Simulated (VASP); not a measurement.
Runs of VASP 6.6.1 on Hf. The structure is that of space group Fd-3m (No. 227), or close to it. The cells are those of the table. 

```csv
task,level,cell,k mesh,cutoff (eV),gap on the mesh (eV),pressure (GPa),largest force (eV/Å)
electric field gradients,PBE,"a = 4.649, b = 4.649, c = 4.579 Å, angles 60.5, 60.5, 59.0°, 2 atoms",10 × 10 × 10,520,none,-0.3,-
single point,PBE,"a = 4.625, b = 4.625, c = 4.659 Å, angles 59.8, 59.8, 59.5°, 2 atoms",10 × 10 × 10,520,none,-0.2,0.16
electric field gradients,PBE,"a = 4.625 Å, angles 60.0°, 2 atoms",10 × 10 × 10,520,none,-0.2,0.07
single point,PBE,"a = 4.649, b = 4.649, c = 4.579 Å, angles 60.5, 60.5, 59.0°, 2 atoms",10 × 10 × 10,520,none,-0.3,-
electric field gradients,PBE,"a = 4.625, b = 4.625, c = 4.659 Å, angles 59.8, 59.8, 59.5°, 2 atoms",10 × 10 × 10,520,none,-0.2,0.16
relaxation of cell and atoms,PBE,"relaxed from a = 4.553 Å, angles 60.0°, 2 atoms",10 × 10 × 10,600,none,0.0,-
single point,PBE,"a = 4.625 Å, angles 60.0°, 2 atoms",10 × 10 × 10,520,none,-0.2,0.07
single point,RPBE,"a = 4.625 Å, angles 60.0°, 2 atoms","10 × 10 × 10, shifted",520,none,(a),0.05
```

Alike in all rows: potentials or basis VASP PAW PBE potentials, release 64 (Hf_pv); no spin polarisation; smearing fermi-dirac 0.03 eV.

Question: Estimate the missing entries.

Answer: (a) 1.3.

Caveats: spin-orbit coupling is left out, which moves the levels of the heavy elements; the PAW data sets were made with another functional, which shifts forces and pressure a little (some runs).

A k mesh can miss the band edges, and the runs leave out spin-orbit coupling on Hf.

A gap of «none» marks levels without a gap at the run's occupations.

Cost: 8 timed runs behind this (inputs of 2 atoms) took 71 s to 34 min of wall time each (median 2.7 min), on one MPI rank of various Intel Xeon processors. For example: PBE cell relaxation, 88 s; PBE single point (3 runs), 71 s to 2.8 min each; RPBE single point, 34 min. Launch command: `mpirun -np 1 vasp_std > vasp.out`. This isn't a like-for-like benchmark. The hosts were shared, so the times are rough.
